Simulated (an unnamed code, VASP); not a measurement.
# ZrO2: VASP beside the unnamed code

The input INCAR:

```
PREC = Accurate ; ENCUT = 600
EDIFF = 1E-6 ; ISMEAR = -1
SIGMA = 0.05 ; LREAL = F
LASPH = T ; NELM = 120
ALGO = Normal ; ISIF = 2
LWAVE = F ; LCHARG = T
GGA = PS ; LELF = T
LVHAR = T ; NBANDS = 19
GGA_COMPAT = F
```

KPOINTS

```
Automatic mesh
0
Gamma
  9 9 9
```

Contents of POSCAR:

```
ZrO2
1.0
    0.0000000000      2.5450727058      2.5450727058
    2.5450727058      0.0000000000      2.5450727058
    2.5450727058      2.5450727058      0.0000000000
Zr O
1 2
Direct
    0.0000000000      0.0000000000      0.0000000000
    0.7500000000      0.7500000000      0.7500000000
    0.2500000000      0.2500000000      0.2500000000
```

Contents of input.yaml:

```yaml
crystal:
  lattice:
    - [0.0, 2.5450727058, 2.5450727058]
    - [2.5450727058, 0.0, 2.5450727058]
    - [2.5450727058, 2.5450727058, 0.0]
  atoms:
    - { symbol: Zr, position: [0.0, 0.0, 0.0] }
    - { symbol: O, position: [0.75, 0.75, 0.75] }
    - { symbol: O, position: [0.25, 0.25, 0.25] }
kpoints:
  mp_grid: { grid: [9, 9, 9] }
  band_path:
    path:
      - [0.0, 0.0, 0.0]
      - [0.5, 0.0, 0.5]
      - [0.5, 0.25, 0.75]
      - [0.375, 0.375, 0.75]
      - [0.0, 0.0, 0.0]
      - [0.5, 0.5, 0.5]
      - [0.625, 0.25, 0.625]
      - [0.5, 0.25, 0.75]
    npoints: 10
scf:
  occupations: { method: fermi_dirac, width: 0.05 }
hamiltonian:
  xc: pbesol
  pseudopotentials: { kind: all_electron, lapw: { basis_error: 0.002 } }
output:
  forces: true
  stress: true
  eigenvalues: true
```

Alike in both runs: functional PBEsol; k mesh 9 × 9 × 9; occupations fermi-dirac, width 0.05 eV; no spin polarisation.

|  | VASP | unnamed code |
| --- | --- | --- |
| version | VASP 6.6.1 | unnamed code |
| potentials or method | VASP PAW PBE potentials, release 64 (Zr_sv, O), cutoff 600 eV | all-electron LAPW, scalar-relativistic |
| task | single point | band structure |

|  | VASP | unnamed code | unnamed code less VASP |
| --- | --- | --- | --- |
| gap on the k mesh at the Fermi level (eV) | 3.33 | 3.34 | +0.004 |
| least direct gap on the mesh (eV) | 3.82 | 3.83 | +0.004 |
| pressure (GPa) | -3.6 | -3.8 | -0.22 |

VASP's potentials were made for PBE, not for PBEsol. The unnamed code ran all-electron here, and VASP with PAW potentials.

Run times:

- unnamed code: 8.6 s of wall time on 2 threads of an Arm Neoverse V2, started by `dft run input.yaml --threads 2 --pin off --max-ram 6144MiB --backend cpu --events-out ev --progress --plain --runs-dir out`.

Each run was timed once on a host shared with other jobs, which can slow it. A run may also have computed things that aren't shown. The unnamed code was a development build. These times show the scale of the cost.
